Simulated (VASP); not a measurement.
# TiS2 in VASP: single point with PBEsol

Aim: the single point of TiS2 with PBEsol.

Everything below comes from runs of VASP 6.6.1. Logs are shortened: lines on timing, memory, paths and dates and some standing lists are left out, and cuts for length are marked.

### 1 The cell of the first run

The cell holds a slab with vacuum, 3 atoms: a = 3.355 Å, b = 3.355 Å, c = 24.420 Å, α = 90.00°, β = 90.00°, γ = 120.00°.

### 2 Single point, PBEsol

INCAR

```
SYSTEM = TiS2
PREC = Accurate
ENCUT = 400
EDIFF = 1E-6
ISMEAR = 0
SIGMA = 0.04
LREAL = .FALSE.
LASPH = .TRUE.
NELM = 120
ALGO = Normal
ISIF = 2
LWAVE = .FALSE.
LCHARG = .FALSE.
LDIPOL = .TRUE.
IDIPOL = 3
DIPOL = 0.5 0.5 0.631
GGA = PS
NBANDS = 19
GGA_COMPAT = .FALSE.
NELMDL = -8
```

KPOINTS

```
regular mesh
0
G
  12 12 1
  0 0 0
```

POSCAR

```
TiS2
1.0
    3.3554762505      0.0000000000      0.0000000000
   -1.6777381253      2.9059276747      0.0000000000
    0.0000000000      0.0000000000     24.4200000000
S Ti
2 1
Direct
    0.0000000000      0.0000000000      0.5725554167
    0.6666666667      0.3333333333      0.6895718531
    0.3333333333      0.6666666667      0.6310393320
```

Potentials or basis: VASP PAW PBE potentials, release 64 (S, Ti_sv).

Command:

```sh
> cat potpaw_PBE.64/S/POTCAR potpaw_PBE.64/Ti_sv/POTCAR > POTCAR
> mpirun -np 1 vasp_std > vasp.out
```

OUTCAR:

```text
SYSTEM = TiS2
   PREC = Accurate
   ENCUT = 400
   EDIFF = 1E-6
   ISMEAR = 0
   LREAL = .FALSE.
   LASPH = .TRUE.
   NELM = 120
   ISIF = 2
   GGA = PS
   NELMDL = -8

 ion  position               nearest neighbor table
   1  0.000  0.000  0.573-   3 2.41   3 2.41   3 2.41
   2  0.667  0.333  0.690-   3 2.41   3 2.41   3 2.41
   3  0.333  0.667  0.631-   1 2.41   1 2.41   1 2.41   2 2.41   2 2.41   2 2.41

  LATTYP: Found a hexagonal cell.
 ALAT       =     3.3554762505
 C/A-ratio  =     7.2776554435

  Lattice vectors:

 A1 = (   3.3554762505,   0.0000000000,   0.0000000000)
 A2 = (  -1.6777381253,   2.9059276747,   0.0000000000)
 A3 = (   0.0000000000,   0.0000000000,  24.4200000000)

Analysis of symmetry for initial positions (statically):
=====================================================================
 Subroutine PRICEL returns:
 Original cell was already a primitive cell.

 Routine SETGRP: Setting up the symmetry group for a
 hexagonal supercell.

 Subroutine GETGRP returns: Found  6 space group operations
 (whereof  6 operations were pure point group operations)
 out of a pool of 24 trial point group operations.

The static configuration has the point symmetry C_3v.

Analysis of symmetry for dynamics (positions and initial velocities):
=====================================================================
 Subroutine PRICEL returns:
 Original cell was already a primitive cell.

 Routine SETGRP: Setting up the symmetry group for a
 hexagonal supercell.

 Subroutine GETGRP returns: Found  6 space group operations
 (whereof  6 operations were pure point group operations)
 out of a pool of 24 trial point group operations.

The dynamic configuration has the point symmetry C_3v.

 Subroutine INISYM returns: Found  6 space group operations
 (whereof  6 operations are pure point group operations),
 and found     1 'primitive' translations

----------------------------------------------------------------------------------------

                                     Primitive cell

  volume of cell :     238.1138

  direct lattice vectors                    reciprocal lattice vectors
     3.355476251  0.000000000  0.000000000     0.298020288  0.172062094  0.000000000
    -1.677738125  2.905927675  0.000000000     0.000000000  0.344124188  0.000000000
     0.000000000  0.000000000 24.420000000     0.000000000  0.000000000  0.040950041

  length of vectors
     3.355476251  3.355476251 24.420000000     0.344124188  0.344124188  0.040950041

  position of ions in fractional coordinates (direct lattice)
     0.000000000  0.000000000  0.572555417
     0.666666667  0.333333333  0.689571853
     0.333333333  0.666666667  0.631039332

  ion indices of the primitive-cell ions
   primitive index   ion index
                 1           1
                 2           2
                 3           3

----------------------------------------------------------------------------------------

 KPOINTS: regular mesh

Automatic generation of k-mesh.
 Grid dimensions read from file:
 generate k-points for:   12   12    1

 Generating k-lattice:

  Cartesian coordinates                     Fractional coordinates (reciprocal lattice)
     0.024835024  0.014338508  0.000000000     0.083333333  0.000000000  0.000000000
     0.000000000  0.028677016  0.000000000     0.000000000  0.083333333  0.000000000
     0.000000000  0.000000000  0.040950041     0.000000000  0.000000000  1.000000000

  Length of vectors
     0.028677016  0.028677016  0.040950041

  Shift w.r.t. Gamma in fractional coordinates (k-lattice)
     0.000000000  0.000000000  0.000000000

 Subroutine IBZKPT returns following result:
 ===========================================

 Found     19 irreducible k-points:

 Following reciprocal coordinates:
            Coordinates               Weight
  0.000000  0.000000  0.000000      1.000000
  0.083333  0.000000  0.000000      6.000000
  0.166667  0.000000  0.000000      6.000000
  0.250000  0.000000  0.000000      6.000000
  0.333333  0.000000  0.000000      6.000000
  0.416667  0.000000  0.000000      6.000000
[... 11 lines left out ...]
  0.333333  0.250000  0.000000     12.000000
  0.333333  0.333333  0.000000      2.000000
   k-points           NKPTS =     19   k-points in BZ     NKDIM =     19   number of bands    NBANDS=     19
   number of dos      NEDOS =    301   number of ions     NIONS =      3
   total plane-waves  NPLWV =  92160
   dimension x,y,z NGX =    24 NGY =   24 NGZ =  160
   dimension x,y,z NGXF=    48 NGYF=   48 NGZF=  320
   ions per type =               2   1
   NGX,Y,Z   is equivalent  to a cutoff of  11.89, 11.89, 10.89 a.u.
   NGXF,Y,Z  is equivalent  to a cutoff of  23.78, 23.78, 21.78 a.u.
 SYSTEM =  TiS2
   PREC   = accura    normal or accurate (medium, high low for compatibility)
   ISTART =      0    job   : 0-new  1-cont  2-samecut
   ICHARG =      2    charge: 1-file 2-atom 10-const
   ISPIN  =      1    spin polarized calculation?
   LNONCOLLINEAR =      F non collinear calculations
   LSORBIT =      F    spin-orbit coupling
   LASPH  =      T    aspherical Exc in radial PAW
   ENCUT  =  400.0 eV  29.40 Ry    5.42 a.u.   5.47  5.47 39.82*2*pi/ulx,y,z
   NELM   =    120;   NELMIN=  2; NELMDL= -8     # of ELM steps
   EDIFF  = 0.1E-05   stopping-criterion for ELM
   LREAL  =      F    real-space projection
   EDIFFG = 0.1E-04   stopping-criterion for IOM
   NSW    =      0    number of steps for IOM
   IBRION =     -1    ionic relax: 0-MD 1-quasi-New 2-CG
   NFREE  =      0    steps in history (QN), initial steepest desc. (CG)
   ISIF   =      2    stress and relaxation
   ISYM   =      2    0-nonsym 1-usesym 2-fastsym
   POTIM  = 0.5000    time-step for ionic-motion
   TEBEG  =    0.0;   TEEND  =   0.0 temperature during run
   PSTRESS=    0.0 pullay stress
   NELECT =      24.0000    total number of electrons
   NUPDOWN=      -1.0000    fix difference up-down
   EMIN   =  10.00;   EMAX   =-10.00  energy-range for DOS
   EFERMI =   0.00;   METHOD = LEGACY
   ISMEAR =     0;   SIGMA  =   0.04  broadening in eV -4-tet -1-fermi 0-gaus
   EFERMI_NEDOS =   21; number of points for ismear=-14 and -15
   IALGO  =     38    algorithm
   IMIX   =      4    mixing-type and parameters
     AMIX     =   0.40;   BMIX     =  1.00
     AMIX_MAG =   1.60;   BMIX_MAG =  1.00
  volume/ion in A,a.u.               =      79.37       535.62
  Fermi-wavevector in a.u.,A,eV,Ry     =   0.761875  1.439735  7.897549  0.580453
  Thomas-Fermi vector in A             =   1.861212
   LORBIT       =      0    0 simple, 1 ext, 2 COOP (PROOUT), +10 PAW based schemes
   GGA     = PS    functional components
   LHFCALC =     F    Hartree Fock is set to
   AEXX    =    0.0000 exact exchange contribution
   IVDW    =     0    specifies the selected vdW correction
   LEPSILON=     F    determine dielectric tensor
   LRPA    =     F    only Hartree local field effects (RPA)
 non-spin polarized calculation
 Gauss-broadening in eV      SIGMA  =   0.04
  energy-cutoff  :      400.00
  volume of cell :      238.11
 maximum number of plane-waves:      4423
 NGX is ok and might be reduce to    24
   NGX = 11   NGY = 11   NGZ = 79

 dipolmoment           0.000000      0.000000     -0.000002 electrons x Angstroem

 number of electron      23.9999999 magnetization

 dipolmoment           0.000000      0.000000      0.000178 electrons x Angstroem

 Free energy of the ion-electron system (eV)
  ---------------------------------------------------
  ext. energy  EPLUGINS =         0.00000000
  ---------------------------------------------------
  free energy    TOTEN  =       -21.06902633 eV

  energy without entropy =      -21.06828955  energy(sigma->0) =      -21.06865794

 E-fermi :  -3.0753     XC(G=0):  -2.8505

 val. band max:       -3.0790324044   @ k =   0.5000   0.0000   0.0000
 cond. band min:      -3.0306852840   @ k =   0.4167   0.0000   0.0000
 fundamental gap:      0.0483471204
 Fermi energy:        -3.0753242590

 k-point     1 :       0.0000    0.0000    0.0000
  band No.  band energies     occupation
      1     -60.3960      2.00000
      2     -36.7492      2.00000
      3     -36.6846      2.00000
      4     -36.6846      2.00000
      5     -16.7324      2.00000
      6     -15.4947      2.00000
[... 11 lines left out ...]
     18       2.2127      0.00000
     19       2.4143      0.00000

 k-point     2 :       0.0833    0.0000    0.0000
  band No.  band energies     occupation
      1     -60.3949      2.00000
      2     -36.7471      2.00000
      3     -36.6953      2.00000
      4     -36.6870      2.00000
      5     -16.6459      2.00000
      6     -15.4641      2.00000
[... 11 lines left out ...]
     18       2.3641      0.00000
     19       2.5423      0.00000

 k-point     3 :       0.1667    0.0000    0.0000
  band No.  band energies     occupation
      1     -60.3920      2.00000
      2     -36.7414      2.00000
      3     -36.7242      2.00000
      4     -36.6936      2.00000
      5     -16.3984      2.00000
      6     -15.3785      2.00000
[... 11 lines left out ...]
     18       2.7556      0.00000
     19       2.9098      0.00000

 k-point     4 :       0.2500    0.0000    0.0000
  band No.  band energies     occupation
      1     -60.3881      2.00000
      2     -36.7638      2.00000
      3     -36.7331      2.00000
      4     -36.7025      2.00000
      5     -16.0286      2.00000
      6     -15.2557      2.00000
[... 297 lines left out ...]
     18       4.4207      0.00000
     19       4.6595      0.00000

 k-point    18 :       0.3333    0.2500    0.0000
  band No.  band energies     occupation
      1     -60.3788      2.00000
      2     -36.8126      2.00000
      3     -36.7671      2.00000
      4     -36.7144      2.00000
      5     -14.9671      2.00000
      6     -14.9100      2.00000
[... 11 lines left out ...]
     18       4.5309      0.00000
     19       4.7755      0.00000

 k-point    19 :       0.3333    0.3333    0.0000
  band No.  band energies     occupation
      1     -60.3783      2.00000
      2     -36.7931      2.00000
      3     -36.7931      2.00000
      4     -36.7134      2.00000
      5     -14.8953      2.00000
      6     -14.8916      2.00000
[... 11 lines left out ...]
     18       4.5868      0.00000
     19       5.2540      0.00000

------------------------ aborting loop because EDIFF is reached ----------------------------------------

 vacuum level on the upper side and lower side of the slab       (xc-potential included)        -0.006        -0.009

  FORCE on cell =-STRESS in cart. coord.  units (eV):
  Direction    XX          YY          ZZ          XY          YZ          ZX
  --------------------------------------------------------------------------------------
  -------------------------------------------------------------------------------------
  Total       -0.2216110     -0.2216110     -0.2954043      0.0000000      0.0000000      0.0000000
  in kB       -1.4911357     -1.4911357     -1.9876627      0.0000000      0.0000000      0.0000000
  external PRESSURE =      -1.6566447 kB  Pullay stress =       0.0000000 kB

 VOLUME and BASIS-vectors are now :
 -----------------------------------------------------------------------------
  energy-cutoff  :      400.00
  volume of cell :      238.11
      direct lattice vectors                 reciprocal lattice vectors
     3.355476251  0.000000000  0.000000000     0.298020288  0.172062094  0.000000000
    -1.677738125  2.905927675  0.000000000     0.000000000  0.344124188  0.000000000
     0.000000000  0.000000000 24.420000000     0.000000000  0.000000000  0.040950041

 POSITION                                       TOTAL-FORCE (eV/Angst)
 -----------------------------------------------------------------------------------
      0.00000      0.00000     13.98180        -0.000000      0.000000      0.066168
      1.67774      0.96864     16.83934        -0.000000      0.000000     -0.074944
     -0.00000      1.93729     15.40998         0.000000     -0.000000      0.008776
 -----------------------------------------------------------------------------------
    total drift:                                0.000000     -0.000000     -0.000162

  FREE ENERGIE OF THE ION-ELECTRON SYSTEM (eV)
  ---------------------------------------------------
  free  energy   TOTEN  =       -21.0690263329 eV

  energy  without entropy=      -21.0682895506  energy(sigma->0) =      -21.06865794

 vacuum level on the upper side and lower side of the slab         2.669         2.665
```

Wall time 2.8 min (1 thread of Intel Xeon 8259CL, shared host); peak memory 0.3 GiB.

What came out:

```
Free energy            : -21.0690 eV
Largest force          : 0.075 eV/Å
Band gap on the k mesh : zero (bands 12 and 13 overlap by 0.16 eV)
```

Forces on the atoms (eV/Å):
```
S    0.000  0.000  0.066
S    0.000  0.000 -0.075
Ti   0.000  0.000  0.009
```

Caveat: the PAW data sets were made with another functional, which shifts forces and pressure a little.

The gap in the log of VASP goes by the Fermi energy; the results here count the filled bands.